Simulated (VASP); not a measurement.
Wanted: the native input for a VASP 6.6.1 run.

* Task: relaxation of cell and atoms
* Functional: r2SCAN
* Dispersion: rVV10
* Potentials or basis: VASP PAW PBE potentials, release 64 (Pb_d, O)
* Cutoff: 600 eV
* k mesh: 6 × 6 × 6
* Occupations: fermi-dirac, width 0.02 eV
* Spin: no spin polarisation
* Dipole correction: no
* Further INCAR settings: ALGO = Normal; EDIFF = 1e-07; IBRION = 2; EDIFFG = -0.005; NSW = 80; ISIF = 3

The system is PbO.

```
CELL_PARAMETERS angstrom
4.03437 0.00000 0.00000
0.00000 4.03437 0.00000
0.00000 0.00000 4.99387
ATOMIC_POSITIONS crystal
Pb 0.00000 0.50000 0.23772
Pb 0.50000 0.00000 0.76228
O 0.00000 0.00000 0.00000
O 0.50000 0.50000 0.00000
```

One way to write it, as run:

POSCAR

```
PbO
1.0
    4.0343675461      0.0000000000      0.0000000000
    0.0000000000      4.0343675461      0.0000000000
    0.0000000000      0.0000000000      4.9938698690
Pb O
2 2
Direct
    0.0000000000      0.5000000000      0.2377173507
    0.5000000000      0.0000000000      0.7622826493
    0.0000000000      0.0000000000      0.0000000000
    0.5000000000      0.5000000000      0.0000000000
```

INCAR.step1

```
PREC     = Accurate       # precision mode
ENCUT    = 600            # plane-wave cutoff, eV
ISMEAR   = -1             # smearing method
SIGMA    = 0.02           # smearing width, eV
LREAL    = False          # projectors in reciprocal space
LASPH    = True           # aspherical terms in the spheres
NELM     = 80             # most SCF steps
GGA      = PE             # functional
ALGO     = Normal         # electronic algorithm
EDIFF    = 1E-4           # SCF threshold, eV
LWAVE    = True           # write WAVECAR
LCHARG   = False          # write CHGCAR
```

INCAR.step2

```
PREC     = Accurate       # precision mode
ENCUT    = 600            # plane-wave cutoff, eV
EDIFF    = 1E-7           # SCF threshold, eV
ISMEAR   = -1             # smearing method
SIGMA    = 0.02           # smearing width, eV
LREAL    = False          # projectors in reciprocal space
LASPH    = True           # aspherical terms in the spheres
NELM     = 80             # most SCF steps
ALGO     = Normal         # electronic algorithm
ISIF     = 3              # what is computed and relaxed
LWAVE    = False          # write WAVECAR
LCHARG   = False          # write CHGCAR
METAGGA  = R2SCAN         # meta-GGA
LMIXTAU  = True         
LUSE_VDW = True         
IVDW_NL  = 2            
BPARAM   = 11.95        
CPARAM   = 0.0093       
IBRION   = 2              # ionic algorithm
NSW      = 80             # ionic steps
EDIFFG   = -0.005         # ionic threshold
ISTART   = 1
```

KPOINTS

```
Automatic mesh
0
Gamma
  6 6 6
```

Potentials or basis: VASP PAW PBE potentials, release 64 (Pb_d, O).

Launch:

```sh
$ cat potpaw_PBE.64/Pb_d/POTCAR potpaw_PBE.64/O/POTCAR > POTCAR
$ cp INCAR.step1 INCAR
$ mpirun -np 1 vasp_std > vasp.out
$ cp INCAR.step2 INCAR
$ mpirun -np 1 vasp_std > vasp.out
```

It gave:

```json
{
  "Relaxed volume": "19.84 Å³/atom",
  "Relaxed cell": "a = 3.990 Å, b = 3.990 Å, c = 4.985 Å, α = 90.00°, β = 90.00°, γ = 90.00°",
  "Space group after relaxing (to 0.1 Å)": "P4/nmm (No. 129)",
  "Energy gained by relaxing": "3.3 meV/atom",
  "Ionic steps": "6",
  "Pressure after relaxing": "0.0 GPa",
  "Band gap on the k mesh": "1.48 eV (least direct gap 2.60 eV)"
}
```

Caveat: the PAW data sets were made with another functional, which shifts forces and pressure a little; spin-orbit coupling is left out, which moves the levels of the heavy elements.

Run time: 19 min on 1 thread of Intel(R) Xeon(R) Platinum 8124M CPU @ 3.00GHz (Skylake/Cascade Lake), on a shared host, peak memory 0.42 GiB.
